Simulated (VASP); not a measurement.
Write the native input for VASP 6.6.1 that does the following.

| Quantity | Value |
| --- | --- |
| Task | relaxation of cell and atoms |
| Functional | PBE |
| Potentials or basis | VASP PAW PBE potentials, release 64 (Al, B, Se) |
| Cutoff | 500 eV |
| k mesh | 6 × 6 × 4 |
| Occupations | gaussian, width 0.1 eV |
| Spin | no spin polarisation |
| Dipole correction | no |
| Further INCAR settings | ALGO = Normal; EDIFF = 1e-07; IBRION = 2; EDIFFG = -0.04; NSW = 90; ISIF = 3 |

The structure of Al2BSe lies in POSCAR:

```
Al2BSe
1.0
    3.3863991600      0.0000000000      0.0000000000
   -1.6931995800      2.9327077000      0.0000000000
    0.0000000000      0.0000000000      5.5433796400
Al B Se
2 1 1
Direct
    0.3333333300      0.6666666700      0.7991771500
    0.6666666700      0.3333333300      0.2008228500
    0.0000000000      0.0000000000      0.0000000000
    0.0000000000      0.0000000000      0.5000000000
```

The input as run:

INCAR

```
SYSTEM = Al2BSe
ALGO = Normal
EDIFF = 1E-7
EDIFFG = -0.04
ENCUT = 500
GGA = PE
GGA_COMPAT = .FALSE.
IBRION = 2
ISIF = 3
ISMEAR = 0
LASPH = .TRUE.
LCHARG = .FALSE.
LREAL = .FALSE.
LWAVE = .FALSE.
NELM = 120
NELMIN = 4
NSW = 90
PREC = Accurate
SIGMA = 0.1
```

KPOINTS

```
k-points
0
G
  6 6 4
  0 0 0
```

Potentials or basis: VASP PAW PBE potentials, release 64 (Al, B, Se).

The run is started by

```console
$ cat potpaw_PBE.64/Al/POTCAR potpaw_PBE.64/B/POTCAR potpaw_PBE.64/Se/POTCAR > POTCAR
$ mpirun -np 1 vasp_std > vasp.out
```

Results of the run:

* Relaxed volume: 15.42 Å³/atom
* Relaxed cell: a = 3.563 Å, b = 3.563 Å, c = 5.612 Å, α = 90.00°, β = 90.00°, γ = 120.00°
* Space group after relaxing (to 0.1 Å): P-3m1 (No. 164)
* Energy gained by relaxing: 172.7 meV/atom
* Ionic steps: 6
* Pressure after relaxing: -0.3 GPa
* Largest force after relaxing: 0.013 eV/Å
* Band gap on the k mesh: zero (an odd number of electrons rules out a gap without spin polarisation)

Caveat: an odd number of electrons without spin polarisation forces a metal; a magnetic or distorted state may lie lower.

It took 43 s on 1 thread of Intel(R) Xeon(R) Processor (Emerald Rapids) (shared host), peak memory 0.19 GiB.
